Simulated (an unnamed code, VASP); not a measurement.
**Two plane-wave programs on SiO2**

```xyz
12
Lattice="4.9709 0.0000 0.0000 0.0000 4.9709 0.0000 0.0000 0.0000 6.9278" Properties=species:S:1:pos:R:3 pbc="T T T"
Si    1.4938    1.4938    0.0000
Si    0.9917    3.9792    1.7320
Si    3.4771    3.4771    3.4639
Si    3.9792    0.9917    5.1959
O     1.1890    0.5155    1.2373
O     1.9700    3.6745    2.9693
O     3.7819    4.4554    4.7012
O     3.0009    1.2964    6.4332
O     3.6745    1.9700    3.9585
O     4.4554    3.7819    2.2266
O     1.2964    3.0009    0.4946
O     0.5155    1.1890    5.6905
```

Alike in both runs: task electric field gradients; functional PBE; k mesh 5 × 5 × 4; occupations fermi-dirac, width 0.02 eV; no spin polarisation.

|  | VASP | unnamed code |
| --- | --- | --- |
| version | VASP 6.6.1 | unnamed code |
| potentials or method | VASP PAW PBE potentials, release 64 (Si, O) | plane-wave PAW, scalar-relativistic |
| plane-wave cutoff (eV) | 520 | 420 |
| valence electrons in the cell | 64 | 64 |

The unnamed code gave:

```
gap on the k mesh at the Fermi level (eV)                     : 5.80
pressure (GPa)                                                : 7.8
traceless stress, the component that is largest in VASP (GPa) : -0.46
rms of the force components (eV/Å)                            : 0.250
size of Vzz on the site where it differs most (V/Å²)          : 93.8
```

Problem. Which values does VASP return?

Solution. gap on the k mesh at the Fermi level (eV): 5.80; pressure (GPa): 7.9; traceless stress, the component that is largest in VASP (GPa): -0.50; rms of the force components (eV/Å): 0.247; size of Vzz on the site where it differs most (V/Å²): 86.2.

Atom by atom the forces differ by 0.008 eV/Å (rms over components). The functional is the same, so the differences come from potentials, cutoffs and numerics.

Run times:

- unnamed code: 10 s of wall time on 1 thread of an Intel Xeon Platinum 8488C (Sapphire Rapids), started by `dft run input.yaml --threads 1 --pin off --max-ram 3072MiB --backend cpu --events-out ev --progress --plain --runs-dir out`.

Each run was timed once on a host shared with other jobs, which can slow it. A run may also have computed things that aren't shown. The unnamed code was a development build. These times show the scale of the cost.
